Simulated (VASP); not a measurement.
# Ga (Cmcm) in VASP: single point with r2SCAN

Aim: the single point of Ga with r2SCAN.

Program: VASP 6.6.1. These are calculated values, not measurements. Logs are shortened: lines on timing, memory, paths and dates and some standing lists are left out, and cuts for length are marked.

**1. The cell of the first run**

It takes space group Cmcm (No. 63, orthorhombic). The conventional cell has a = 2.465 Å, b = 6.910 Å, c = 3.170 Å, α = 90.00°, β = 90.00°, γ = 90.00°. Within 3.2 Å of Ga (site symmetry m2m) lie 10 Ga at 2.43 to 3.17 Å.

**2. Single point, r2SCAN (strain -0.1500 x Voigt [1, 1, 0, 0, 0, 0])**

POSCAR

```
Ga
1.0
    1.2325000000     -3.4552500000      0.0000000000
    1.2325000000      3.4552500000      0.0000000000
    0.0000000000      0.0000000000      3.1700000000
Ga
2
Direct
    0.8670000000      0.1330000000      0.2500000000
    0.1330000000      0.8670000000      0.7500000000
```

INCAR.step1

```
SYSTEM = Ga
  PREC = Accurate
  ENCUT = 520
  ISMEAR = 0
  SIGMA = 0.15
  LREAL = .FALSE.
  LASPH = .TRUE.
  NELM = 60
  NBANDS = 20
  GGA = PE
  ALGO = Normal
  EDIFF = 1E-4
  LWAVE = .TRUE.
  LCHARG = .FALSE.
```

INCAR.step2

```
SYSTEM = Ga
  PREC = Accurate
  ENCUT = 520
  EDIFF = 1E-6
  ISMEAR = 0
  SIGMA = 0.15
  LREAL = .FALSE.
  LASPH = .TRUE.
  NELM = 60
  ALGO = Normal
  ISIF = 2
  LWAVE = .FALSE.
  LCHARG = .FALSE.
  METAGGA = R2SCAN
  LMIXTAU = .TRUE.
  NBANDS = 20
  ISTART = 1
```

KPOINTS

```
regular mesh
0
G
  18 18 16
  0 0 0
```

Potentials or basis: VASP PAW PBE potentials, release 64 (Ga_d).

Started as:

```bash
cat potpaw_PBE.64/Ga_d/POTCAR > POTCAR
cp INCAR.step1 INCAR
mpirun -np 1 vasp_std > vasp.out
cp INCAR.step2 INCAR
mpirun -np 1 vasp_std > vasp.out
```

OUTCAR:

```text
SYSTEM = Ga
   PREC = Accurate
   ENCUT = 520
   EDIFF = 1E-6
   ISMEAR = 0
   LREAL = .FALSE.
   LASPH = .TRUE.
   NELM = 60
   ISIF = 2
   METAGGA = R2SCAN
   ISTART = 1

 ion  position               nearest neighbor table
   1  0.867  0.133  0.250-   2 2.43   2 2.43   2 2.58   2 2.58   2 2.58   2 2.58
   2  0.133  0.867  0.750-   1 2.43   1 2.43   1 2.58   1 2.58   1 2.58   1 2.58

  LATTYP: Found a base centered orthorhombic cell.
 ALAT       =     2.4650000000
 B/A-ratio  =     2.8034482759
 C/A-ratio  =     1.2860040568

  Lattice vectors:

 A1 = (   1.2325000000,  -3.4552500000,   0.0000000000)
 A2 = (   1.2325000000,   3.4552500000,   0.0000000000)
 A3 = (   0.0000000000,   0.0000000000,   3.1700000000)

Analysis of symmetry for initial positions (statically):
=====================================================================
 Subroutine PRICEL returns:
 Original cell was already a primitive cell.

 Routine SETGRP: Setting up the symmetry group for a
 base centered orthorhombic supercell.

 Subroutine GETGRP returns: Found  8 space group operations
 (whereof  4 operations were pure point group operations)
 out of a pool of  8 trial point group operations.

The static configuration has the point symmetry C_2h.
 The point group associated with its full space group is D_2h.

Analysis of symmetry for dynamics (positions and initial velocities):
=====================================================================
 Subroutine PRICEL returns:
 Original cell was already a primitive cell.

 Routine SETGRP: Setting up the symmetry group for a
 base centered orthorhombic supercell.

 Subroutine GETGRP returns: Found  8 space group operations
 (whereof  4 operations were pure point group operations)
 out of a pool of  8 trial point group operations.

The dynamic configuration has the point symmetry C_2h.
 The point group associated with its full space group is D_2h.

 Subroutine INISYM returns: Found  8 space group operations
 (whereof  4 operations are pure point group operations),
 and found     1 'primitive' translations

----------------------------------------------------------------------------------------

                                     Primitive cell

  volume of cell :      26.9995

  direct lattice vectors                    reciprocal lattice vectors
     1.232500000 -3.455250000  0.000000000     0.405679513 -0.144707329  0.000000000
     1.232500000  3.455250000  0.000000000     0.405679513  0.144707329  0.000000000
     0.000000000  0.000000000  3.170000000     0.000000000  0.000000000  0.315457413

  length of vectors
     3.668488628  3.668488628  3.170000000     0.430715775  0.430715775  0.315457413

  position of ions in fractional coordinates (direct lattice)
     0.867000000  0.133000000  0.250000000
     0.133000000  0.867000000  0.750000000

  ion indices of the primitive-cell ions
   primitive index   ion index
                 1           1
                 2           2

----------------------------------------------------------------------------------------

 KPOINTS: regular mesh

Automatic generation of k-mesh.
 Grid dimensions read from file:
 generate k-points for:   18   18   16

 Generating k-lattice:

  Cartesian coordinates                     Fractional coordinates (reciprocal lattice)
     0.022537751 -0.008039296  0.000000000     0.055555556  0.000000000  0.000000000
     0.022537751  0.008039296  0.000000000     0.000000000  0.055555556  0.000000000
     0.000000000  0.000000000  0.019716088     0.000000000  0.000000000  0.062500000

  Length of vectors
     0.023928654  0.023928654  0.019716088

  Shift w.r.t. Gamma in fractional coordinates (k-lattice)
     0.000000000  0.000000000  0.000000000

 Subroutine IBZKPT returns following result:
 ===========================================

 Found    819 irreducible k-points:

 Following reciprocal coordinates:
            Coordinates               Weight
  0.000000  0.000000  0.000000      1.000000
  0.055556  0.000000  0.000000      4.000000
  0.111111  0.000000  0.000000      4.000000
  0.166667 -0.000000  0.000000      4.000000
  0.222222  0.000000  0.000000      4.000000
  0.277778  0.000000  0.000000      4.000000
[... 16 lines left out ...]
 -0.277778  0.055556  0.000000      4.000000
 -0.222222  0.055556  0.000000      4.000000
 [... further k-points ...]
   k-points           NKPTS =    819   k-points in BZ     NKDIM =    819   number of bands    NBANDS=     20
   number of dos      NEDOS =    301   number of ions     NIONS =      2
   total plane-waves  NPLWV =  18816
   dimension x,y,z NGX =    28 NGY =   28 NGZ =   24
   dimension x,y,z NGXF=    56 NGYF=   56 NGZF=   48
   ions per type =               2
   NGX,Y,Z   is equivalent  to a cutoff of  12.69, 12.69, 12.59 a.u.
   NGXF,Y,Z  is equivalent  to a cutoff of  25.38, 25.38, 25.17 a.u.
 SYSTEM =  Ga
   PREC   = accura    normal or accurate (medium, high low for compatibility)
   ISTART =      1    job   : 0-new  1-cont  2-samecut
   ICHARG =      0    charge: 1-file 2-atom 10-const
   ISPIN  =      1    spin polarized calculation?
   LNONCOLLINEAR =      F non collinear calculations
   LSORBIT =      F    spin-orbit coupling
   LASPH  =      T    aspherical Exc in radial PAW
   ENCUT  =  520.0 eV  38.22 Ry    6.18 a.u.   6.82  6.82  5.89*2*pi/ulx,y,z
   NELM   =     60;   NELMIN=  2; NELMDL=  0     # of ELM steps
   EDIFF  = 0.1E-05   stopping-criterion for ELM
   LREAL  =      F    real-space projection
   EDIFFG = 0.1E-04   stopping-criterion for IOM
   NSW    =      0    number of steps for IOM
   IBRION =     -1    ionic relax: 0-MD 1-quasi-New 2-CG
   NFREE  =      0    steps in history (QN), initial steepest desc. (CG)
   ISIF   =      2    stress and relaxation
   ISYM   =      2    0-nonsym 1-usesym 2-fastsym
   POTIM  = 0.5000    time-step for ionic-motion
   TEBEG  =    0.0;   TEEND  =   0.0 temperature during run
   PSTRESS=    0.0 pullay stress
   NELECT =      26.0000    total number of electrons
   NUPDOWN=      -1.0000    fix difference up-down
   EMIN   =  10.00;   EMAX   =-10.00  energy-range for DOS
   EFERMI =   0.00;   METHOD = LEGACY
   ISMEAR =     0;   SIGMA  =   0.15  broadening in eV -4-tet -1-fermi 0-gaus
   EFERMI_NEDOS =   21; number of points for ismear=-14 and -15
   IALGO  =     38    algorithm
   IMIX   =      4    mixing-type and parameters
     AMIX     =   0.40;   BMIX     =  1.00
     AMIX_MAG =   1.60;   BMIX_MAG =  1.00
  volume/ion in A,a.u.               =      13.50        91.10
  Fermi-wavevector in a.u.,A,eV,Ry     =   1.616643  3.055012 35.559286  2.613534
  Thomas-Fermi vector in A             =   2.711196
   LORBIT       =      0    0 simple, 1 ext, 2 COOP (PROOUT), +10 PAW based schemes
   METAGGA = R2SCAN    functional components
   LHFCALC =     F    Hartree Fock is set to
   AEXX    =    0.0000 exact exchange contribution
   IVDW    =     0    specifies the selected vdW correction
   LEPSILON=     F    determine dielectric tensor
   LRPA    =     F    only Hartree local field effects (RPA)
 non-spin polarized calculation
 Gauss-broadening in eV      SIGMA  =   0.15
  energy-cutoff  :      520.00
  volume of cell :       27.00
 maximum number of plane-waves:       748
   NGX = 13   NGY = 13   NGZ = 11

 number of electron      25.9999981 magnetization

 Free energy of the ion-electron system (eV)
  ---------------------------------------------------
  ext. energy  EPLUGINS =         0.00000000
  ---------------------------------------------------
  free energy    TOTEN  =       -21.83952730 eV

  energy without entropy =      -21.83340382  energy(sigma->0) =      -21.83646556

 E-fermi :   9.0429     XC(G=0): -14.0997

 val. band max:        9.0412094956   @ k =   0.2778   0.2778   0.3750
 cond. band min:       9.0434646137   @ k =   0.1667   0.1667   0.1250
 fundamental gap:      0.0022551180
 Fermi energy:         9.0429212443

 k-point     1 :       0.0000    0.0000    0.0000
  band No.  band energies     occupation
      1      -7.4833      2.00000
      2      -7.4778      2.00000
      3      -7.4108      2.00000
      4      -7.3495      2.00000
      5      -6.7054      2.00000
      6      -6.7041      2.00000
[... 12 lines left out ...]
     19      23.7508      0.00000
     20      25.1246      0.00000

 k-point     2 :       0.0556    0.0000    0.0000
  band No.  band energies     occupation
      1      -7.4777      2.00000
      2      -7.4654      2.00000
      3      -7.3938      2.00000
      4      -7.3229      2.00000
      5      -6.7198      2.00000
      6      -6.7166      2.00000
[... 12 lines left out ...]
     19      22.6804      0.00000
     20      25.3769      0.00000

 k-point     3 :       0.1111    0.0000    0.0000
  band No.  band energies     occupation
      1      -7.4617      2.00000
      2      -7.4345      2.00000
      3      -7.3428      2.00000
      4      -7.2486      2.00000
      5      -6.7623      2.00000
      6      -6.7571      2.00000
[... 12 lines left out ...]
     19      22.7132      0.00000
     20      26.0496      0.00000

 k-point     4 :       0.1667   -0.0000    0.0000
  band No.  band energies     occupation
      1      -7.4383      2.00000
      2      -7.3934      2.00000
      3      -7.2694      2.00000
      4      -7.1402      2.00000
      5      -6.8299      2.00000
      6      -6.8203      2.00000
[... 12 lines left out ...]
     19      22.8298      0.00000
     20      27.0122      0.00000

 k-point     5 :       0.2222    0.0000    0.0000
  band No.  band energies     occupation
      1      -7.4116      2.00000
      2      -7.3483      2.00000
      3      -7.1993      2.00000
      4      -7.0380      2.00000
      5      -6.9155      2.00000
      6      -6.8596      2.00000
[... 12 lines left out ...]
     19      23.0014      0.00000
     20      28.0507      0.00000
[... 353 lines left out ...]
      6      -6.7681      2.00000
[... 12 lines left out ...]
     19      22.6685      0.00000
     20      24.0555      0.00000

 k-point    22 :      -0.3333    0.0556    0.0000
  band No.  band energies     occupation
      1      -7.3577      2.00000
      2      -7.2981      2.00000
      3      -7.1762      2.00000
      4      -7.0425      2.00000
      5      -7.0275      2.00000
      6      -6.7803      2.00000
[... 12 lines left out ...]
     19      22.3974      0.00000
     20      25.7913      0.00000

 k-point    23 :      -0.2778    0.0556    0.0000
  band No.  band energies     occupation
      1      -7.3841      2.00000
      2      -7.3279      2.00000
      3      -7.2285      2.00000
      4      -7.0079      2.00000
      5      -6.9484      2.00000
      6      -6.8621      2.00000
[... 12 lines left out ...]
     19      22.2181      0.00000
     20      27.9217      0.00000

 k-point    24 :      -0.2222    0.0556    0.0000
  band No.  band energies     occupation
      1      -7.4139      2.00000
      2      -7.3751      2.00000
      3      -7.3015      2.00000
      4      -7.0966      2.00000
      5      -6.8581      2.00000
      6      -6.8459      2.00000
[... 12 lines left out ...]
     19      22.1582      0.00000
     20      28.4850      0.00000

 [... further k-points ...]

------------------------ aborting loop because EDIFF is reached ----------------------------------------

  FORCE on cell =-STRESS in cart. coord.  units (eV):
  Direction    XX          YY          ZZ          XY          YZ          ZX
  --------------------------------------------------------------------------------------
  -------------------------------------------------------------------------------------
  Total        6.6363193      7.4132229      5.7067628      0.0000000     -0.0000000      0.0000000
  in kB      393.8058810    439.9081221    338.6450610      0.0000000     -0.0000000      0.0000000
  external PRESSURE =     390.7863547 kB  Pullay stress =       0.0000000 kB

 VOLUME and BASIS-vectors are now :
 -----------------------------------------------------------------------------
  energy-cutoff  :      520.00
  volume of cell :       27.00
      direct lattice vectors                 reciprocal lattice vectors
     1.232500000 -3.455250000  0.000000000     0.405679513 -0.144707329  0.000000000
     1.232500000  3.455250000  0.000000000     0.405679513  0.144707329  0.000000000
     0.000000000  0.000000000  3.170000000     0.000000000  0.000000000  0.315457413

 POSITION                                       TOTAL-FORCE (eV/Angst)
 -----------------------------------------------------------------------------------
      1.23250     -2.53615      0.79250         0.000000      0.134788     -0.000000
      1.23250      2.53615      2.37750         0.000000     -0.134788      0.000000
 -----------------------------------------------------------------------------------
    total drift:                                0.000000      0.000000     -0.000000

  FREE ENERGIE OF THE ION-ELECTRON SYSTEM (eV)
  ---------------------------------------------------
  free  energy   TOTEN  =       -21.8395273035 eV

  energy  without entropy=      -21.8334038215  energy(sigma->0) =      -21.83646556
```

It took 10 min on 1 thread of Intel Xeon 6975P-C (Granite Rapids), shared host; peak memory 0.44 GiB.

What came out:

```yaml
Free_energy: -21.8395 eV
Pressure: 39.1 GPa
Largest_force: 0.135 eV/Å
Band_gap_on_the_k_mesh: zero (bands 13 and 14 overlap by 10.52 eV)
```

Forces on the atoms (eV/Å):
```
Ga   0.000  0.135  0.000
Ga   0.000 -0.135  0.000
```

Stress tensor (GPa, compression positive):
```
39.38  0.00  0.00
 0.00 43.99  0.00
 0.00  0.00 33.86
```

Levels at points of the mesh, in eV from the Fermi level:
```tsv
k point	band 10	band 11	band 12	band 13	band 14	band 15	band 16	band 17
(0.00, 0.00, 0.00)	-15.35	-14.71	-2.33	-0.04	0.49	5.00	13.27	13.47
(0.50, 0.00, 0.00)	-15.42	-6.88	-6.86	-1.57	1.68	6.61	8.76	9.73
(0.50, 0.50, 0.00)	-15.50	-11.59	-10.77	3.47	4.58	6.50	6.91	10.31
(0.00, 0.00, 0.50)	-15.48	-10.51	-10.51	2.37	2.37	4.66	4.66	16.43
(0.50, 0.00, 0.50)	-15.42	-3.85	-3.85	-1.85	-1.85	2.73	2.73	6.18
(0.50, 0.50, 0.50)	-15.66	-7.31	-7.31	-6.40	-6.40	14.76	14.76	17.30
```

Caveat: the cell differs from its parent crystal (strain -0.1500 x Voigt [1, 1, 0, 0, 0, 0]); the stress differs along the axes, from 34 to 44 GPa; the PAW data sets were made with another functional, which shifts forces and pressure a little.
